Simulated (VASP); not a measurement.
# MnCo2N2 (P-3m1) in VASP: further runs

The runs below take MnCo2N2 through single point, relaxation of cell and atoms, with PBE.

Program: VASP 6.6.1. These are calculated values, not measurements. Logs are shortened: lines on timing, memory, paths and dates and some standing lists are left out, and cuts for length are marked.

**1. The cell of the first run**

Symmetry: P-3m1, No. 164, trigonal system. The conventional cell has a = 2.787 Å, b = 2.787 Å, c = 6.513 Å, α = 90.00°, β = 90.00°, γ = 120.00°. Within 2.8 Å of Mn (site symmetry -3m) lie 6 N at 2.03 Å and 6 Co at 2.74 Å and 6 Mn at 2.79 Å. Within 2.5 Å of Co (site symmetry 3m) lie 3 N at 1.88 Å. N (site symmetry 3m) has 3 Co at 1.88 Å and 3 Mn at 2.03 Å within 2.5 Å.

**2. Single point, PBE**

The input, INCAR:

```
SYSTEM = MnCo2N2
PREC = Accurate ; ENCUT = 520
EDIFF = 1E-6 ; ISMEAR = 0
SIGMA = 0.1 ; LREAL = .False.
LASPH = .True. ; NELM = 60
ALGO = Normal ; ISIF = 2
LWAVE = .False. ; LCHARG = .False.
GGA = PE ; NBANDS = 28
```

The input, KPOINTS:

```
regular mesh
0
Gamma
  12 12 6
  0 0 0
```

The input, POSCAR:

```
MnCo2N2
1.0
    2.7873942492      0.0000000000      0.0000000000
   -1.3936971246      2.4139542301      0.0000000000
    0.0000000000      0.0000000000      6.5127851922
Mn Co N
1 2 2
Direct
    0.0000000000      0.0000000000      0.5000000000
    0.6666666667      0.3333333333      0.1595735067
    0.3333333333      0.6666666667      0.8404264933
    0.6666666667      0.3333333333      0.6906629067
    0.3333333333      0.6666666667      0.3093370933
```

Potentials or basis: VASP PAW PBE potentials, release 64 (Mn_pv, Co, N).

Launch:

```console
$ cat potpaw_PBE.64/Mn_pv/POTCAR potpaw_PBE.64/Co/POTCAR potpaw_PBE.64/N/POTCAR > POTCAR
$ mpirun -np 1 vasp_std > vasp.out
```

OUTCAR:

```text
SYSTEM = MnCo2N2
   PREC = Accurate
   ENCUT = 520
   EDIFF = 1E-6
   ISMEAR = 0
   LREAL = .False.
   LASPH = .True.
   NELM = 60
   ISIF = 2
   GGA = PE

 ion  position               nearest neighbor table
   1  0.000  0.000  0.500-   4 2.03   5 2.03   5 2.03   4 2.03   4 2.03   5 2.03   2 2.74   3 2.74
                             3 2.74   2 2.74   3 2.74   2 2.74
   2  0.667  0.333  0.160-   5 1.88   5 1.88   5 1.88   3 2.63   3 2.63   3 2.63   1 2.74   1 2.74
                             1 2.74
   3  0.333  0.667  0.840-   4 1.88   4 1.88   4 1.88   2 2.63   2 2.63   2 2.63   1 2.74   1 2.74
                             1 2.74
   4  0.667  0.333  0.691-   3 1.88   3 1.88   3 1.88   1 2.03   1 2.03   1 2.03
   5  0.333  0.667  0.309-   2 1.88   2 1.88   2 1.88   1 2.03   1 2.03   1 2.03

  LATTYP: Found a hexagonal cell.
 ALAT       =     2.7873942492
 C/A-ratio  =     2.3365138226

  Lattice vectors:

 A1 = (   2.7873942492,   0.0000000000,   0.0000000000)
 A2 = (  -1.3936971246,   2.4139542301,   0.0000000000)
 A3 = (   0.0000000000,   0.0000000000,   6.5127851922)

Analysis of symmetry for initial positions (statically):
=====================================================================
 Subroutine PRICEL returns:
 Original cell was already a primitive cell.

 Routine SETGRP: Setting up the symmetry group for a
 hexagonal supercell.

 Subroutine GETGRP returns: Found 12 space group operations
 (whereof 12 operations were pure point group operations)
 out of a pool of 24 trial point group operations.

The static configuration has the point symmetry D_3d.

Analysis of symmetry for dynamics (positions and initial velocities):
=====================================================================
 Subroutine PRICEL returns:
 Original cell was already a primitive cell.

 Routine SETGRP: Setting up the symmetry group for a
 hexagonal supercell.

 Subroutine GETGRP returns: Found 12 space group operations
 (whereof 12 operations were pure point group operations)
 out of a pool of 24 trial point group operations.

The dynamic configuration has the point symmetry D_3d.

 Subroutine INISYM returns: Found 12 space group operations
 (whereof 12 operations are pure point group operations),
 and found     1 'primitive' translations

----------------------------------------------------------------------------------------

                                     Primitive cell

  volume of cell :      43.8222

  direct lattice vectors                    reciprocal lattice vectors
     2.787394249  0.000000000  0.000000000     0.358758005  0.207129031  0.000000000
    -1.393697125  2.413954230  0.000000000     0.000000000  0.414258062  0.000000000
     0.000000000  0.000000000  6.512785192     0.000000000  0.000000000  0.153544140

  length of vectors
     2.787394249  2.787394249  6.512785192     0.414258062  0.414258062  0.153544140

  position of ions in fractional coordinates (direct lattice)
     0.000000000  0.000000000  0.500000000
     0.666666667  0.333333333  0.159573507
     0.333333333  0.666666667  0.840426493
     0.666666667  0.333333333  0.690662907
     0.333333333  0.666666667  0.309337093

  ion indices of the primitive-cell ions
   primitive index   ion index
                 1           1
                 2           2
                 3           3
                 4           4
                 5           5

----------------------------------------------------------------------------------------

 KPOINTS: regular mesh

Automatic generation of k-mesh.
 Grid dimensions read from file:
 generate k-points for:   12   12    6

 Generating k-lattice:

  Cartesian coordinates                     Fractional coordinates (reciprocal lattice)
     0.029896500  0.017260753  0.000000000     0.083333333  0.000000000  0.000000000
     0.000000000  0.034521505  0.000000000     0.000000000  0.083333333  0.000000000
     0.000000000  0.000000000  0.025590690     0.000000000  0.000000000  0.166666667

  Length of vectors
     0.034521505  0.034521505  0.025590690

  Shift w.r.t. Gamma in fractional coordinates (k-lattice)
     0.000000000  0.000000000  0.000000000

 Subroutine IBZKPT returns following result:
 ===========================================

 Found    100 irreducible k-points:

 Following reciprocal coordinates:
            Coordinates               Weight
  0.000000  0.000000  0.000000      1.000000
  0.083333  0.000000  0.000000      6.000000
  0.166667  0.000000  0.000000      6.000000
  0.250000 -0.000000  0.000000      6.000000
  0.333333  0.000000  0.000000      6.000000
  0.416667  0.000000  0.000000      6.000000
[... 16 lines left out ...]
  0.166667  0.000000  0.166667      6.000000
  0.000000  0.166667  0.166667      6.000000
 [... further k-points ...]
   k-points           NKPTS =    100   k-points in BZ     NKDIM =    100   number of bands    NBANDS=     28
   number of dos      NEDOS =    301   number of ions     NIONS =      5
   total plane-waves  NPLWV =  27648
   dimension x,y,z NGX =    24 NGY =   24 NGZ =   48
   dimension x,y,z NGXF=    48 NGYF=   48 NGZF=   96
   ions per type =               1   2   2
   NGX,Y,Z   is equivalent  to a cutoff of  14.31, 14.31, 12.25 a.u.
   NGXF,Y,Z  is equivalent  to a cutoff of  28.63, 28.63, 24.51 a.u.
 SYSTEM =  MnCo2N2
   PREC   = accura    normal or accurate (medium, high low for compatibility)
   ISTART =      0    job   : 0-new  1-cont  2-samecut
   ICHARG =      2    charge: 1-file 2-atom 10-const
   ISPIN  =      1    spin polarized calculation?
   LNONCOLLINEAR =      F non collinear calculations
   LSORBIT =      F    spin-orbit coupling
   LASPH  =      T    aspherical Exc in radial PAW
   ENCUT  =  520.0 eV  38.22 Ry    6.18 a.u.   5.18  5.18 12.11*2*pi/ulx,y,z
   NELM   =     60;   NELMIN=  2; NELMDL= -5     # of ELM steps
   EDIFF  = 0.1E-05   stopping-criterion for ELM
   LREAL  =      F    real-space projection
   EDIFFG = 0.1E-04   stopping-criterion for IOM
   NSW    =      0    number of steps for IOM
   IBRION =     -1    ionic relax: 0-MD 1-quasi-New 2-CG
   NFREE  =      0    steps in history (QN), initial steepest desc. (CG)
   ISIF   =      2    stress and relaxation
   ISYM   =      2    0-nonsym 1-usesym 2-fastsym
   POTIM  = 0.5000    time-step for ionic-motion
   TEBEG  =    0.0;   TEEND  =   0.0 temperature during run
   PSTRESS=    0.0 pullay stress
   NELECT =      41.0000    total number of electrons
   NUPDOWN=      -1.0000    fix difference up-down
   EMIN   =  10.00;   EMAX   =-10.00  energy-range for DOS
   EFERMI =   0.00;   METHOD = LEGACY
   ISMEAR =     0;   SIGMA  =   0.10  broadening in eV -4-tet -1-fermi 0-gaus
   EFERMI_NEDOS =   21; number of points for ismear=-14 and -15
   IALGO  =     38    algorithm
   IMIX   =      4    mixing-type and parameters
     AMIX     =   0.40;   BMIX     =  1.00
     AMIX_MAG =   1.60;   BMIX_MAG =  1.00
  volume/ion in A,a.u.               =       8.76        59.15
  Fermi-wavevector in a.u.,A,eV,Ry     =   1.601172  3.025777 34.881971  2.563753
  Thomas-Fermi vector in A             =   2.698192
   LORBIT       =      0    0 simple, 1 ext, 2 COOP (PROOUT), +10 PAW based schemes
   GGA     = PE    functional components
   LHFCALC =     F    Hartree Fock is set to
   AEXX    =    0.0000 exact exchange contribution
   IVDW    =     0    specifies the selected vdW correction
   LEPSILON=     F    determine dielectric tensor
   LRPA    =     F    only Hartree local field effects (RPA)
 non-spin polarized calculation
 Gauss-broadening in eV      SIGMA  =   0.10
  energy-cutoff  :      520.00
  volume of cell :       43.82
 maximum number of plane-waves:      1200
 NGX is ok and might be reduce to    24
   NGX = 11   NGY = 11   NGZ = 25

 number of electron      40.9999999 magnetization

 Free energy of the ion-electron system (eV)
  ---------------------------------------------------
  ext. energy  EPLUGINS =         0.00000000
  ---------------------------------------------------
  free energy    TOTEN  =       -38.82457749 eV

  energy without entropy =      -38.79283881  energy(sigma->0) =      -38.80870815

 E-fermi :  10.6113     XC(G=0): -13.5393

 val. band max:       10.6099352787   @ k =   0.3333   0.3333   0.5000
 cond. band min:      10.6145175880   @ k =   0.4167   0.0833   0.1667
 fundamental gap:      0.0045823093
 Fermi energy:        10.6112904068

 k-point     1 :       0.0000    0.0000    0.0000
  band No.  band energies     occupation
      1     -37.9575      2.00000
      2     -37.7992      2.00000
      3     -37.7992      2.00000
      4      -7.6762      2.00000
      5      -6.4306      2.00000
      6       1.5366      2.00000
[... 20 lines left out ...]
     27      13.8607      0.00000
     28      17.7516      0.00000

 k-point     2 :       0.0833    0.0000    0.0000
  band No.  band energies     occupation
      1     -37.9550      2.00000
      2     -37.8133      2.00000
      3     -37.8025      2.00000
      4      -7.5622      2.00000
      5      -6.3723      2.00000
      6       1.6919      2.00000
[... 20 lines left out ...]
     27      13.7977      0.00000
     28      18.1521      0.00000

 k-point     3 :       0.1667    0.0000    0.0000
  band No.  band energies     occupation
      1     -37.9482      2.00000
      2     -37.8519      2.00000
      3     -37.8115      2.00000
      4      -7.2368      2.00000
      5      -6.2096      2.00000
      6       2.1293      2.00000
[... 20 lines left out ...]
     27      13.6555      0.00000
     28      19.0014      0.00000

 k-point     4 :       0.2500   -0.0000    0.0000
  band No.  band energies     occupation
      1     -37.9389      2.00000
      2     -37.9043      2.00000
      3     -37.8237      2.00000
      4      -6.7523      2.00000
      5      -5.9768      2.00000
      6       2.7292      2.00000
[... 20 lines left out ...]
     27      13.5554      0.00000
     28      19.4600      0.00000

 k-point     5 :       0.3333    0.0000    0.0000
  band No.  band energies     occupation
      1     -37.9566      2.00000
      2     -37.9292      2.00000
      3     -37.8360      2.00000
      4      -6.2100      2.00000
      5      -5.7247      2.00000
      6       2.6693      2.00000
[... 20 lines left out ...]
     27      13.9509      0.00000
     28      18.9161      0.00000

 k-point     6 :       0.4167    0.0000    0.0000
  band No.  band energies     occupation
      1     -37.9944      2.00000
      2     -37.9224      2.00000
      3     -37.8449      2.00000
      4      -5.7819      2.00000
      5      -5.5018      2.00000
      6       2.0121      2.00000
[... 463 lines left out ...]
      5      -6.4017      2.00000
      6       1.7900      2.00000
[... 20 lines left out ...]
     27      13.8135      0.00000
     28      17.8187      0.00000

 k-point    22 :       0.0000    0.0833    0.1667
  band No.  band energies     occupation
      1     -37.9550      2.00000
      2     -37.8134      2.00000
      3     -37.8025      2.00000
      4      -7.5427      2.00000
      5      -6.4022      2.00000
      6       1.7935      2.00000
[... 20 lines left out ...]
     27      13.7629      0.00000
     28      17.8643      0.00000

 k-point    23 :       0.1667    0.0000    0.1667
  band No.  band energies     occupation
      1     -37.9482      2.00000
      2     -37.8519      2.00000
      3     -37.8115      2.00000
      4      -7.2207      2.00000
      5      -6.2321      2.00000
      6       2.1920      2.00000
[... 20 lines left out ...]
     27      13.6735      0.00000
     28      18.4687      0.00000

 k-point    24 :       0.0000    0.1667    0.1667
  band No.  band energies     occupation
      1     -37.9482      2.00000
      2     -37.8519      2.00000
      3     -37.8115      2.00000
      4      -7.2185      2.00000
      5      -6.2359      2.00000
      6       2.2228      2.00000
[... 20 lines left out ...]
     27      13.6686      0.00000
     28      18.7589      0.00000

 [... further k-points ...]
[... 5 lines left out ...]
  --------------------------------------------------------------------------------------
  -------------------------------------------------------------------------------------
  Total        0.1924902      0.1924902      0.0686196      0.0000000     -0.0000000      0.0000000
  in kB        7.0376076      7.0376076      2.5087909      0.0000000     -0.0000000      0.0000000
  external PRESSURE =       5.5280020 kB  Pullay stress =       0.0000000 kB

 VOLUME and BASIS-vectors are now :
 -----------------------------------------------------------------------------
  energy-cutoff  :      520.00
  volume of cell :       43.82
      direct lattice vectors                 reciprocal lattice vectors
     2.787394249  0.000000000  0.000000000     0.358758005  0.207129031  0.000000000
    -1.393697125  2.413954230  0.000000000     0.000000000  0.414258062  0.000000000
     0.000000000  0.000000000  6.512785192     0.000000000  0.000000000  0.153544140

 POSITION                                       TOTAL-FORCE (eV/Angst)
 -----------------------------------------------------------------------------------
      0.00000      0.00000      3.25639         0.000000      0.000000      0.000000
      1.39370      0.80465      1.03927         0.000000      0.000000     -0.029304
     -0.00000      1.60930      5.47352        -0.000000     -0.000000      0.029304
      1.39370      0.80465      4.49814         0.000000      0.000000      0.004692
     -0.00000      1.60930      2.01465        -0.000000     -0.000000     -0.004692
 -----------------------------------------------------------------------------------
    total drift:                               -0.000000      0.000000      0.000000

  FREE ENERGIE OF THE ION-ELECTRON SYSTEM (eV)
  ---------------------------------------------------
  free  energy   TOTEN  =       -38.8245774873 eV

  energy  without entropy=      -38.7928388147  energy(sigma->0) =      -38.80870815
```

Run time: 53 s. Hardware: 1 thread of Intel Xeon 6975P-C (Granite Rapids), shared host; peak memory 0.25 GiB.

What came out:

| Quantity | Value |
| --- | --- |
| Free energy | -38.8246 eV |
| Pressure | 0.6 GPa |
| Largest force | 0.029 eV/Å |
| Band gap on the k mesh | zero (an odd number of electrons rules out a gap without spin polarisation) |

Forces in eV/Å, atoms in the order of the input:
```
Mn   0.000  0.000  0.000
Co   0.000  0.000 -0.029
Co   0.000  0.000  0.029
N    0.000  0.000  0.005
N    0.000  0.000 -0.005
```

Caveat: the run has no spin polarisation. With open d or f shells a metallic result of PBE can be an artefact of self-interaction; +U or a hybrid may open a gap.

**3. Single point, PBE**

This run uses another cell than the first one, of 9.26 Å³/atom.

The input, INCAR:

```
ALGO     = Normal         # electronic algorithm
EDIFF    = 1E-7           # SCF threshold, eV
ENCUT    = 520            # plane-wave cutoff, eV
GGA      = PE             # functional
ISIF     = 2              # what is computed and relaxed
ISMEAR   = 0              # smearing method
LASPH    = True           # aspherical terms in the spheres
LCHARG   = False          # write CHGCAR
LREAL    = False          # projectors in reciprocal space
LWAVE    = False          # write WAVECAR
NBANDS   = 28             # bands
NELM     = 100            # most SCF steps
PREC     = Accurate       # precision mode
SIGMA    = 0.1            # smearing width, eV
```

The input, KPOINTS:

```
k-points
0
Gamma
  12 12 6
```

The input, POSCAR:

```
MnCo2N2
1.0
    2.8779217701      0.0000000000      0.0000000000
   -1.4389608851      2.4923533630      0.0000000000
    0.0000000000      0.0000000000      6.4526060264
Mn Co N
1 2 2
Direct
    0.0000000000      0.0000000000      0.5000000000
    0.6666666667      0.3333333333      0.1643620000
    0.3333333333      0.6666666667      0.8356380000
    0.6666666667      0.3333333333      0.6953640000
    0.3333333333      0.6666666667      0.3046360000
```

Potentials or basis: VASP PAW PBE potentials, release 64 (Mn_pv, Co, N).

Launch:

```console
$ cat potpaw_PBE.64/Mn_pv/POTCAR potpaw_PBE.64/Co/POTCAR potpaw_PBE.64/N/POTCAR > POTCAR
$ mpirun -np 1 vasp_std > vasp.out
```

Wall time 67 s (1 thread of Intel Xeon 6975P-C (Granite Rapids), shared host); peak memory 0.26 GiB.

The run converged. Its results:

* Free energy: -38.7267 eV
* Pressure: -11.3 GPa
* Largest force: 0.351 eV/Å
* Band gap on the k mesh: zero (an odd number of electrons rules out a gap without spin polarisation)

Forces on the atoms (eV/Å):
```
Mn   0.000  0.000  0.000
Co   0.000  0.000  0.112
Co   0.000  0.000 -0.112
N    0.000  0.000 -0.351
N    0.000  0.000  0.351
```

Stress tensor (GPa, compression positive):
```
-11.60   0.00   0.00
  0.00 -11.60   0.00
  0.00   0.00 -10.61
```

Levels at points of the mesh, in eV from the Fermi level:
| k point | band 19 | band 20 | band 21 | band 22 | band 23 | band 24 |
| --- | --- | --- | --- | --- | --- | --- |
| (0.00, 0.00, 0.00) | -1.18 | -0.58 | -0.58 | 0.03 | 0.98 | 1.30 |
| (0.50, 0.00, 0.00) | -0.39 | -0.37 | -0.19 | 0.13 | 0.14 | 0.46 |
| (0.00, 0.00, 0.50) | -1.30 | -0.34 | -0.34 | 0.47 | 1.20 | 1.52 |
| (0.50, 0.00, 0.50) | -0.58 | -0.49 | -0.04 | 0.09 | 0.58 | 0.97 |

Caveat: the cell stands under tension; the run has no spin polarisation.

**4. Relaxation of cell and atoms, PBE**

This run uses another cell than the first one, of 9.26 Å³/atom.

The input, INCAR:

```
  ALGO = Normal
  EDIFF = 1E-7
  EDIFFG = -0.01
  ENCUT = 600
  GGA = PE
  IBRION = 2
  ISIF = 3
  ISMEAR = 0
  LASPH = T
  LCHARG = F
  LREAL = F
  LWAVE = F
  NELM = 80
  NSW = 80
  PREC = Accurate
  SIGMA = 0.1
```

KPOINTS is that of step 3.

POSCAR is that of step 3.

Launch:

```console
$ cat potpaw_PBE.64/Mn_pv/POTCAR potpaw_PBE.64/Co/POTCAR potpaw_PBE.64/N/POTCAR > POTCAR
$ mpirun -np 1 vasp_std > vasp.out
```

Wall time 12 min (1 thread of Intel Xeon 6975P-C (Granite Rapids), shared host); peak memory 0.3 GiB.

It converged, with:

- Free energy: -38.8323 eV
- Relaxed volume: 8.77 Å³/atom
- Relaxed cell: a = 2.793 Å, b = 2.793 Å, c = 6.489 Å, α = 90.00°, β = 90.00°, γ = 120.00°
- Space group after relaxing (to 0.1 Å): P-3m1 (No. 164)
- Energy gained by relaxing: 20.6 meV/atom
- Ionic steps: 17
- Pressure after relaxing: 0.0 GPa
- Largest force after relaxing: 0.003 eV/Å
- Band gap on the k mesh: zero (an odd number of electrons rules out a gap without spin polarisation)

Forces in eV/Å, atoms in the order of the input:
```
Mn   0.000  0.000  0.000
Co   0.000  0.000  0.002
Co   0.000  0.000 -0.002
N    0.000  0.000 -0.003
N    0.000  0.000  0.003
```

Step by step:
```tsv
step	energy change (eV)	largest force (eV/Å)	pressure (GPa)	volume (Å³)
1	0.0000	0.3504	-11.46	46.28
2	0.0334	1.0238	17.22	41.99
3	-0.0799	0.4010	0.22	44.25
4	-0.0962	0.1140	0.09	44.03
5	-0.0972	0.0333	0.10	43.96
6	-0.0984	0.0277	-0.17	43.98
7	-0.1007	0.0487	-1.04	44.05
8	-0.0984	0.1827	-2.69	44.18
9	-0.1010	0.0815	-1.45	44.08
10	-0.1015	0.0733	-1.24	44.05
11	-0.1025	0.0474	-0.57	43.93
12	-0.1023	0.0400	0.75	43.71
13	-0.1028	0.0247	-0.01	43.84
14	-0.1028	0.0238	0.03	43.83
15	-0.1028	0.0216	-0.01	43.83
16	-0.1028	0.0148	0.02	43.84
17	-0.1029	0.0034	0.04	43.85
```

Final structure:
```xyz
5
Lattice="2.7934 0.0000 0.0000 -1.3967 2.4192 0.0000 0.0000 0.0000 6.4889" Properties=species:S:1:pos:R:3 pbc="T T T"
Mn    0.0000    0.0000    3.2445
Co    1.3967    0.8064    1.0348
Co    0.0000    1.6128    5.4542
N     1.3967    0.8064    4.4832
N     0.0000    1.6128    2.0058
```

Levels at points of the mesh, in eV from the Fermi level:
```
           k point  band 19  band 20  band 21  band 22  band 23  band 24
(0.00, 0.00, 0.00)    -1.14    -0.68    -0.68    -0.19     0.84     1.21
(0.50, 0.00, 0.00)    -0.37    -0.29    -0.16     0.19     0.19     0.56
(0.00, 0.00, 0.50)    -1.35    -0.41    -0.41     0.39     0.78     1.46
(0.50, 0.00, 0.50)    -0.40    -0.37    -0.06     0.16     0.66     1.07
```

Caveat: the run has no spin polarisation. With open d or f shells a metallic result of PBE can be an artefact of self-interaction; +U or a hybrid may open a gap.

(Part 1 of 2 ends here.)
